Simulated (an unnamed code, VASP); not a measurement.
AlNi3: VASP beside the unnamed code

Contents of INCAR:

```
SYSTEM = AlNi3
PREC = Accurate
ENCUT = 520
EDIFF = 1E-6
ISMEAR = 0
SIGMA = 0.15
LREAL = .FALSE.
LASPH = .TRUE.
NELM = 80
ALGO = Fast
ISIF = 2
LWAVE = .FALSE.
LCHARG = .TRUE.
GGA = PS
LELF = .TRUE.
LVHAR = .TRUE.
NBANDS = 24
```

The input KPOINTS:

```
regular mesh
0
G
  14 14 14
  0 0 0
```

Contents of POSCAR:

```
AlNi3
1.0
   -0.3262897018      2.6150237162      2.6150237162
    2.6150237162     -0.3262897018      2.6150237162
    2.6150237162      2.6150237162     -0.3262897018
Al Ni
1 3
Direct
    0.5000000000      0.5000000000      0.5000000000
    0.2500000000      0.2500000000      0.2500000000
    0.0000000000      0.0000000000      0.0000000000
    0.7500000000      0.7500000000      0.7500000000
```

Input for the unnamed code:

```yaml
crystal:
  lattice:
    - [-0.3262897018, 2.6150237162, 2.6150237162]
    - [2.6150237162, -0.3262897018, 2.6150237162]
    - [2.6150237162, 2.6150237162, -0.3262897018]
  atoms:
    - { symbol: Al, position: [0.5, 0.5, 0.5] }
    - { symbol: Ni, position: [0.25, 0.25, 0.25] }
    - { symbol: Ni, position: [0.0, 0.0, 0.0] }
    - { symbol: Ni, position: [0.75, 0.75, 0.75] }
basis:
  ecutwfc: 520.0
kpoints:
  mp_grid: { grid: [14, 14, 14] }
hamiltonian:
  xc: pbesol
  pseudopotentials: { kind: paw, paw: { folder: soft_1 } }
scf:
  occupations: { method: gaussian, width: 0.15 }
output:
  forces: true
  stress: true
  eigenvalues: true
```

Alike in both runs: task single point; functional PBEsol; k mesh 14 × 14 × 14; occupations gaussian, width 0.15 eV; no spin polarisation.

```csv
,VASP,unnamed code
version,VASP 6.6.1,unnamed code
potentials or method,"VASP PAW PBE potentials, release 64 (Al, Ni)","scalar-relativistic, plane waves, PAW"
plane-wave cutoff (eV),520,520
valence electrons in the cell,33,57
```

The unnamed code gave:

```
gap on the k mesh at the Fermi level (eV)                     : none
pressure (GPa)                                                : 17.1
traceless stress, the component that is largest in VASP (GPa) : 28.08
rms of the force components (eV/Å)                            : 0.168
```

**Question.** Estimate VASP's values.

**Answer.** gap on the k mesh at the Fermi level (eV): none; pressure (GPa): 17.1; traceless stress, the component that is largest in VASP (GPa): 27.88; rms of the force components (eV/Å): 0.146.

VASP's potentials were made for PBE, not for PBEsol, and the unnamed code warns of the same on its side. Atom by atom the forces differ by 0.022 eV/Å (rms over components). A gap of «none» marks a metal or a gap that the smearing closes. With one functional, cell and mesh, what is left measures potentials, basis and numerics. VASP's potentials hold 33 valence electrons a cell and the unnamed code's 57, so a difference there can come from the potentials and not from the codes.

Run times:

|  | VASP | unnamed code |
| --- | --- | --- |
| wall time | not given | 9.3 s |
| run on | 1 core | 4 threads |
| processor | Intel Xeon 6975P-C (Granite Rapids) | AMD EPYC 7R43 (Zen 3) |
| launch command | `mpirun -np 1 vasp_std > vasp.out` | `dft run input.yaml --threads 4 --pin off --max-ram 8192MiB --backend cpu --events-out ev --progress --plain --runs-dir out` |

Each time is that of a single run on a host shared with other jobs, which can slow it. A run may also have computed things that aren't shown. The unnamed code was a development build.
